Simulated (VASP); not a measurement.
# GaN in VASP: single point with PBE+D3(BJ)

Aim: the single point of GaN with PBE+D3(BJ).

Program: VASP 6.6.1. These are calculated values, not measurements. Logs are shortened: lines on timing, memory, paths and dates and some standing lists are left out, and cuts for length are marked.

## Step 1: The cell of the first run

The cell holds a slab with vacuum, 4 atoms: a = 3.207 Å, b = 3.207 Å, c = 17.500 Å, α = 90.00°, β = 90.00°, γ = 120.00°.

## Step 2: Single point, PBE+D3(BJ) (layers slid over each other, then relaxed in part)

INCAR

```
  PREC = Accurate
  ENCUT = 520
  EDIFF = 1E-6
  ISMEAR = 0
  SIGMA = 0.05
  LREAL = False
  LASPH = True
  NELM = 120
  ALGO = Normal
  ISIF = 2
  LWAVE = False
  LCHARG = False
  LDIPOL = True
  IDIPOL = 3
  DIPOL = 0.5 0.5 0.347
  GGA = PE
  IVDW = 12
  NBANDS = 26
  GGA_COMPAT = False
  NELMDL = -8
```

KPOINTS

```
Automatic mesh
0
Gamma
  9 9 1
```

POSCAR

```
GaN
1.0
    3.2065728721      0.0000000000      0.0000000000
   -1.6032864360      2.7769735663      0.0000000000
    0.0000000000      0.0000000000     17.5000000000
Ga N
2 2
Direct
    0.3333333333      0.6666666667      0.2571428571
    0.3333333333      1.1666666666      0.4377822694
    0.6666666667      0.3333333334      0.2556974881
    0.6666666667      0.8333333334      0.4392208512
```

Potentials or basis: VASP PAW PBE potentials, release 64 (Ga_d, N).

Launch:

```bash
$ cat potpaw_PBE.64/Ga_d/POTCAR potpaw_PBE.64/N/POTCAR > POTCAR
$ mpirun -np 1 vasp_std > vasp.out
```

OUTCAR:

```text
PREC = Accurate
   ENCUT = 520
   EDIFF = 1E-6
   ISMEAR = 0
   LREAL = False
   LASPH = True
   NELM = 120
   ISIF = 2
   GGA = PE
   IVDW = 12
   NELMDL = -8
 IVDW          = 12

 ion  position               nearest neighbor table
   1  0.333  0.667  0.257-   3 1.85   3 1.85   3 1.85
   2  0.333  0.167  0.438-   4 1.85   4 1.85   4 1.85
   3  0.667  0.333  0.256-   1 1.85   1 1.85   1 1.85
   4  0.667  0.833  0.439-   2 1.85   2 1.85   2 1.85

  LATTYP: Found a hexagonal cell.
 ALAT       =     3.2065728721
 C/A-ratio  =     5.4575400897

  Lattice vectors:

 A1 = (   3.2065728721,   0.0000000000,   0.0000000000)
 A2 = (  -1.6032864360,   2.7769735663,   0.0000000000)
 A3 = (   0.0000000000,   0.0000000000,  17.5000000000)

Analysis of symmetry for initial positions (statically):
=====================================================================
 Subroutine PRICEL returns:
 Original cell was already a primitive cell.

 Routine SETGRP: Setting up the symmetry group for a
 hexagonal supercell.

 Subroutine GETGRP returns: Found  4 space group operations
 (whereof  2 operations were pure point group operations)
 out of a pool of 24 trial point group operations.

The static configuration has the point symmetry C_1h.
 The point group associated with its full space group is C_2v.

Analysis of symmetry for dynamics (positions and initial velocities):
=====================================================================
 Subroutine PRICEL returns:
 Original cell was already a primitive cell.

 Routine SETGRP: Setting up the symmetry group for a
 hexagonal supercell.

 Subroutine GETGRP returns: Found  4 space group operations
 (whereof  2 operations were pure point group operations)
 out of a pool of 24 trial point group operations.

The dynamic configuration has the point symmetry C_1h.
 The point group associated with its full space group is C_2v.

 Subroutine INISYM returns: Found  4 space group operations
 (whereof  2 operations are pure point group operations),
 and found     1 'primitive' translations

----------------------------------------------------------------------------------------

                                     Primitive cell

  volume of cell :     155.8299

  direct lattice vectors                    reciprocal lattice vectors
     3.206572872  0.000000000  0.000000000     0.311859434  0.180052128  0.000000000
    -1.603286436  2.776973566  0.000000000     0.000000000  0.360104256  0.000000000
     0.000000000  0.000000000 17.500000000     0.000000000  0.000000000  0.057142857

  length of vectors
     3.206572872  3.206572872 17.500000000     0.360104256  0.360104256  0.057142857

  position of ions in fractional coordinates (direct lattice)
     0.333333333  0.666666667  0.257142857
     0.333333333  0.166666667  0.437782269
     0.666666667  0.333333333  0.255697488
     0.666666667  0.833333333  0.439220851

  ion indices of the primitive-cell ions
   primitive index   ion index
                 1           1
                 2           2
                 3           3
                 4           4

----------------------------------------------------------------------------------------

 KPOINTS: Automatic mesh

Automatic generation of k-mesh.
 Grid dimensions read from file:
 generate k-points for:    9    9    1

 Generating k-lattice:

  Cartesian coordinates                     Fractional coordinates (reciprocal lattice)
     0.034651048  0.020005792  0.000000000     0.111111111 -0.000000000  0.000000000
     0.000000000  0.040011584  0.000000000     0.000000000  0.111111111  0.000000000
     0.000000000  0.000000000  0.057142857     0.000000000  0.000000000  1.000000000

  Length of vectors
     0.040011584  0.040011584  0.057142857

  Shift w.r.t. Gamma in fractional coordinates (k-lattice)
     0.000000000  0.000000000  0.000000000

 Subroutine IBZKPT returns following result:
 ===========================================

 Found     25 irreducible k-points:

 Following reciprocal coordinates:
            Coordinates               Weight
  0.000000  0.000000  0.000000      1.000000
  0.111111  0.000000  0.000000      2.000000
  0.000000  0.111111  0.000000      4.000000
  0.222222  0.000000  0.000000      2.000000
  0.000000  0.222222  0.000000      4.000000
  0.333333  0.000000  0.000000      2.000000
[... 16 lines left out ...]
 -0.222222 -0.444444  0.000000      4.000000
  0.444444  0.333333  0.000000      4.000000
   k-points           NKPTS =     25   k-points in BZ     NKDIM =     25   number of bands    NBANDS=     26
   number of dos      NEDOS =    301   number of ions     NIONS =      4
   total plane-waves  NPLWV =  80640
   dimension x,y,z NGX =    24 NGY =   24 NGZ =  140
   dimension x,y,z NGXF=    48 NGYF=   48 NGZF=  280
   ions per type =               2   2
   NGX,Y,Z   is equivalent  to a cutoff of  12.44, 12.44, 13.30 a.u.
   NGXF,Y,Z  is equivalent  to a cutoff of  24.89, 24.89, 26.60 a.u.
 SYSTEM =  unknown system
   PREC   = accura    normal or accurate (medium, high low for compatibility)
   ISTART =      0    job   : 0-new  1-cont  2-samecut
   ICHARG =      2    charge: 1-file 2-atom 10-const
   ISPIN  =      1    spin polarized calculation?
   LNONCOLLINEAR =      F non collinear calculations
   LSORBIT =      F    spin-orbit coupling
   LASPH  =      T    aspherical Exc in radial PAW
   ENCUT  =  520.0 eV  38.22 Ry    6.18 a.u.   5.96  5.96 32.54*2*pi/ulx,y,z
   NELM   =    120;   NELMIN=  2; NELMDL= -8     # of ELM steps
   EDIFF  = 0.1E-05   stopping-criterion for ELM
   LREAL  =      F    real-space projection
   EDIFFG = 0.1E-04   stopping-criterion for IOM
   NSW    =      0    number of steps for IOM
   IBRION =     -1    ionic relax: 0-MD 1-quasi-New 2-CG
   NFREE  =      0    steps in history (QN), initial steepest desc. (CG)
   ISIF   =      2    stress and relaxation
   ISYM   =      2    0-nonsym 1-usesym 2-fastsym
   POTIM  = 0.5000    time-step for ionic-motion
   TEBEG  =    0.0;   TEEND  =   0.0 temperature during run
   PSTRESS=    0.0 pullay stress
   NELECT =      36.0000    total number of electrons
   NUPDOWN=      -1.0000    fix difference up-down
   EMIN   =  10.00;   EMAX   =-10.00  energy-range for DOS
   EFERMI =   0.00;   METHOD = LEGACY
   ISMEAR =     0;   SIGMA  =   0.05  broadening in eV -4-tet -1-fermi 0-gaus
   EFERMI_NEDOS =   21; number of points for ismear=-14 and -15
   IALGO  =     38    algorithm
   IMIX   =      4    mixing-type and parameters
     AMIX     =   0.40;   BMIX     =  1.00
     AMIX_MAG =   1.60;   BMIX_MAG =  1.00
  volume/ion in A,a.u.               =      38.96       262.90
  Fermi-wavevector in a.u.,A,eV,Ry     =   1.004520  1.898268 13.729107  1.009061
  Thomas-Fermi vector in A             =   2.137141
   LORBIT       =      0    0 simple, 1 ext, 2 COOP (PROOUT), +10 PAW based schemes
   GGA     = PE    functional components
   LHFCALC =     F    Hartree Fock is set to
   AEXX    =    0.0000 exact exchange contribution
   IVDW    =    12    specifies the selected vdW correction
   LEPSILON=     F    determine dielectric tensor
   LRPA    =     F    only Hartree local field effects (RPA)
 non-spin polarized calculation
 Gauss-broadening in eV      SIGMA  =   0.05
  energy-cutoff  :      520.00
  volume of cell :      155.83
 maximum number of plane-waves:      4254
   NGX = 11   NGY = 11   NGZ = 65

 dipolmoment           0.000000      0.000000     -0.000005 electrons x Angstroem

 number of electron      35.9999985 magnetization

 dipolmoment           0.000000      0.000000      0.000563 electrons x Angstroem

 Free energy of the ion-electron system (eV)
  ---------------------------------------------------
  ext. energy  EPLUGINS =         0.00000000
  ---------------------------------------------------
  free energy    TOTEN  =       -22.91638462 eV

  energy without entropy =      -22.91638462  energy(sigma->0) =      -22.91638462

 E-fermi :  -1.9386     XC(G=0):  -4.3863

 val. band max:       -2.2203226843   @ k =   0.3333   0.2222   0.0000
 cond. band min:      -0.4440294834   @ k =   0.0000   0.0000   0.0000
 fundamental gap:      1.7762932009
 Fermi energy:        -1.9386203084

 k-point     1 :       0.0000    0.0000    0.0000
  band No.  band energies     occupation
      1     -17.7052      2.00000
      2     -17.5979      2.00000
      3     -15.7173      2.00000
      4     -15.7167      2.00000
      5     -15.7114      2.00000
      6     -15.7091      2.00000
[... 18 lines left out ...]
     25       5.3162      0.00000
     26       7.4396      0.00000

 k-point     2 :       0.1111    0.0000    0.0000
  band No.  band energies     occupation
      1     -17.6084      2.00000
      2     -17.5093      2.00000
      3     -15.7230      2.00000
      4     -15.7164      2.00000
      5     -15.6822      2.00000
      6     -15.6748      2.00000
[... 18 lines left out ...]
     25       5.2938      0.00000
     26       7.5659      0.00000

 k-point     3 :       0.0000    0.1111    0.0000
  band No.  band energies     occupation
      1     -17.6073      2.00000
      2     -17.5099      2.00000
      3     -15.7218      2.00000
      4     -15.7158      2.00000
      5     -15.6822      2.00000
      6     -15.6766      2.00000
[... 572 lines left out ...]
 k-point    23 :      -0.2222   -0.4444    0.0000
  band No.  band energies     occupation
      1     -16.9511      2.00000
      2     -16.9433      2.00000
      3     -15.6857      2.00000
      4     -15.6803      2.00000
      5     -15.5784      2.00000
      6     -15.5723      2.00000
[... 18 lines left out ...]
     25       7.3895      0.00000
     26       7.5584      0.00000

 k-point    24 :       0.4444    0.3333    0.0000
  band No.  band energies     occupation
      1     -16.9592      2.00000
      2     -16.9361      2.00000
      3     -15.6855      2.00000
      4     -15.6797      2.00000
      5     -15.5788      2.00000
      6     -15.5721      2.00000
[... 18 lines left out ...]
     25       7.2156      0.00000
     26       7.6429      0.00000

 [... further k-points ...]

------------------------ aborting loop because EDIFF is reached ----------------------------------------

 vacuum level on the upper side and lower side of the slab       (xc-potential included)        -0.140        -0.151

 Edisp (eV)   -0.55667

 E8    (eV) :    -0.2346

  FORCE on cell =-STRESS in cart. coord.  units (eV):
  Direction    XX          YY          ZZ          XY          YZ          ZX
  --------------------------------------------------------------------------------------
  -------------------------------------------------------------------------------------
  Total      -0.15395     0.26189    -0.02971    -0.36013     0.00000    -0.00000
  in kB      -1.58288     2.69267    -0.30552    -3.70273     0.00000    -0.00000
  external pressure =        0.27 kB  Pullay stress =        0.00 kB

 VOLUME and BASIS-vectors are now :
 -----------------------------------------------------------------------------
  energy-cutoff  :      520.00
  volume of cell :      155.83
      direct lattice vectors                 reciprocal lattice vectors
     3.206572872  0.000000000  0.000000000     0.311859434  0.180052128  0.000000000
    -1.603286436  2.776973566  0.000000000     0.000000000  0.360104256  0.000000000
     0.000000000  0.000000000 17.500000000     0.000000000  0.000000000  0.057142857

 POSITION                                       TOTAL-FORCE (eV/Angst)
 -----------------------------------------------------------------------------------
     -0.00000      1.85132      4.50000         0.073785      0.042600     -0.001944
      0.80164      0.46283      7.66119         0.073785      0.042600      0.001944
      1.60329      0.92566      4.47471        -0.073785     -0.042600      0.000705
      0.80164      2.31414      7.68636        -0.073785     -0.042600     -0.000705
 -----------------------------------------------------------------------------------
    total drift:                               -0.000029     -0.000031      0.180802

  FREE ENERGIE OF THE ION-ELECTRON SYSTEM (eV)
  ---------------------------------------------------
  free  energy   TOTEN  =       -23.4730580419 eV

  energy  without entropy=      -23.4730580419  energy(sigma->0) =      -23.47305804

 vacuum level on the upper side and lower side of the slab         2.933         2.922
```

It took 5.4 min on 1 thread of Intel Xeon 8259CL, shared host; peak memory 0.3 GiB.

What came out:

| Property | Result |
| --- | --- |
| Free energy | -23.4731 eV |
| Largest force | 0.085 eV/Å |
| Band gap on the k mesh | 1.78 eV (least direct gap 2.16 eV) |
| Dispersion energy per atom | -0.139 eV |

Forces in eV/Å, atoms in the order of the input:
```
Ga   0.074  0.043 -0.002
Ga   0.074  0.043  0.002
N   -0.074 -0.043  0.001
N   -0.074 -0.043 -0.001
```

Caveat: the cell differs from its parent crystal (layers slid over each other, then relaxed in part).
